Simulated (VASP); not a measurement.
Li3Cl2, 5 atoms in the cell. The typed cell holds 5 atoms: a = 3.468 Å, b = 3.476 Å, c = 8.770 Å, α = 92.72°, β = 90.17°, γ = 117.73°. 

| Item | Value |
| --- | --- |
| Program | VASP 6.6.1 |
| Task | relaxation of cell and atoms |
| Functional | PBE |
| Potentials or basis | VASP PAW PBE potentials, release 64 (Li_sv, Cl) |
| Cutoff | 600 eV |
| k mesh | 6 × 6 × 4 |
| Occupations | gaussian, width 0.1 eV |
| Spin | no spin polarisation |
| Dipole correction | no |
| Further INCAR settings | ALGO = Normal; EDIFF = 1e-06; IBRION = 2; EDIFFG = -0.015; NSW = 100; ISIF = 3 |

Potentials or basis: VASP PAW PBE potentials, release 64 (Li_sv, Cl).

The run is started by

```sh
$ cat potpaw_PBE.64/Li_sv/POTCAR potpaw_PBE.64/Cl/POTCAR > POTCAR
$ mpirun -np 1 vasp_std > vasp.out
```

Hardware: 1 thread of Intel Xeon 8259CL, with other jobs on the host.

Task: How long does it take, and how much memory?

Result: Run time: 21 min on 1 thread of Intel Xeon 8259CL, with other jobs on the host, peak memory 0.29 GiB. Counts: scf iterations 127, k points 76, ion steps 19.
